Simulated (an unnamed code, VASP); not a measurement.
**Al2Ru: VASP beside the unnamed code**

```
CELL_PARAMETERS angstrom
-1.56239 1.56239 4.20627
1.56239 -1.56239 4.20627
1.56239 1.56239 -4.20627
ATOMIC_POSITIONS crystal
Al 0.65893 0.65893 0.00000
Al 0.34107 0.34107 0.00000
Ru 0.00000 0.00000 0.00000
```

Alike in both runs: functional PBEsol; k mesh 18 × 18 × 18; occupations fermi-dirac, width 0.15 eV; no spin polarisation.

The unnamed code relaxed the structure, and its values are those at the end. VASP's run is a single point on that final structure, the one shown.

|  | VASP | unnamed code |
| --- | --- | --- |
| version | VASP 6.6.1 | unnamed code |
| potentials or method | VASP PAW PBE potentials, release 64 (Al, Ru_pv) | scalar-relativistic, plane waves, PAW |
| plane-wave cutoff (eV) | 520 | 420 |
| valence electrons in the cell | 20 | 22 |

The unnamed code gave:

```
gap on the k mesh at the Fermi level (eV) : none
pressure (GPa)                            : 0.0
```

**Question.** Which values does VASP return?

**Answer.** gap on the k mesh at the Fermi level (eV): none; pressure (GPa): 0.1.

VASP's potentials were made for PBE, not for PBEsol. A gap of «none» marks a metal or a gap that the smearing closes. The functional is the same, so the differences come from potentials, cutoffs and numerics. VASP's potentials hold 20 valence electrons a cell and the unnamed code's 22, so a difference there can come from the potentials and not from the codes.

Time and hardware:

- unnamed code: 104 s of wall time on 1 thread of an Arm Neoverse V1, started by `dft run input.yaml --threads 1 --pin off --max-ram 3072MiB --backend cpu --events-out ev --progress --plain --runs-dir out`.

Each time is that of a single run on a host shared with other jobs, which can slow it. The unnamed code's time covers its whole relaxation, of 5 steps. The unnamed code was a development build. These times show the scale of the cost.
